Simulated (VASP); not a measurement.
The system is Sn.

```
Sn
1.0
     0.00000    3.23334    3.23334
     3.23334    0.00000    3.23334
     3.23334    3.23334    0.00000
Sn
2
Direct
  0.00000 0.00000 0.00000
  0.25000 0.25000 0.25000
```

This isn't the form of Sn at room conditions, which is tetragonal (white tin).

Base run:

* Program: VASP 6.6.1
* Functional: PBEsol
* Potentials or basis: VASP PAW PBE potentials, release 64 (Sn_d)
* Cutoff: 500 eV
* k mesh: 8 × 8 × 8
* Occupations: fermi-dirac, width 0.1 eV
* Spin: no spin polarisation

Its results: band gap on the k mesh zero (bands 14 and 15 overlap by 0.13 eV); pressure 1.5 GPa.

**Question.** The run is repeated on the same cell with these changes: functional from PBEsol to PBE. What comes out?

**Answer.** Band gap on the k mesh zero (bands 14 and 15 overlap by 0.07 eV); pressure 3.8 GPa.

PBE binds less tightly than PBEsol, so the same cell stands under more pressure.

Caveats: spin-orbit coupling is left out, which moves the levels of the heavy elements; the PAW data sets were made with another functional, which shifts forces and pressure a little (at least some runs); the cell stands under pressure (at least some runs).

Wall time of the runs with 2 atoms in the input: PBEsol single point, 29 s; PBE single point, 32 s. They ran on one MPI rank of Intel Xeon 8481C. Launch command: `mpirun -np 1 vasp_std > vasp.out`. This isn't a like-for-like benchmark. The hosts were shared with other jobs.
